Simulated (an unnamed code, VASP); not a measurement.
## WSe2 in VASP and in the unnamed code

```
Se W
1.0
     3.20802    0.00000    0.00000
    -1.60401    2.77823    0.00000
     0.00000    0.00000   24.76000
Se W
2 1
Direct
  0.66667 0.33333 0.30691
  0.66667 0.33333 0.44352
  0.33333 0.66667 0.37530
```

Alike in both runs: task single point; functional PBEsol; dispersion D3(BJ); k mesh 12 × 12 × 1; occupations gaussian, width 0.04 eV; no spin polarisation.

```csv
,VASP,unnamed code
version,VASP 6.6.1,unnamed code
potentials or method,"VASP PAW PBE potentials, release 64 (Se, W_sv), cutoff 400 eV","scalar-relativistic, plane waves, PAW"
valence electrons in the cell,26,46
```

```csv
,VASP,unnamed code,unnamed code less VASP
gap on the k mesh at the Fermi level (eV),1.60,1.60,-0.002
least direct gap on the mesh (eV),1.96,1.96,+0.004
rms of the force components (eV/Å),0.056,0.032,-0.0248
```

VASP's potentials were made for PBE, not for PBEsol, and the unnamed code warns of the same on its side. VASP's potentials hold 26 valence electrons a cell and the unnamed code's 46, so a difference there can come from the potentials and not from the codes. The unnamed code's warnings: xc potential rough in thin density.

Spin-orbit coupling is off throughout.

Cost of the runs:

- unnamed code: 8.4 s of wall time on 2 threads of an Intel Xeon Platinum 8488C (Sapphire Rapids), started by `dft run input.yaml --threads 2 --pin off --max-ram 5120MiB --backend cpu --events-out ev --progress --plain --runs-dir out`.

Each time is that of a single run on a shared host, so it is rough. A time includes anything else that the run computed. The unnamed code was a development build. These times show the scale of the cost.
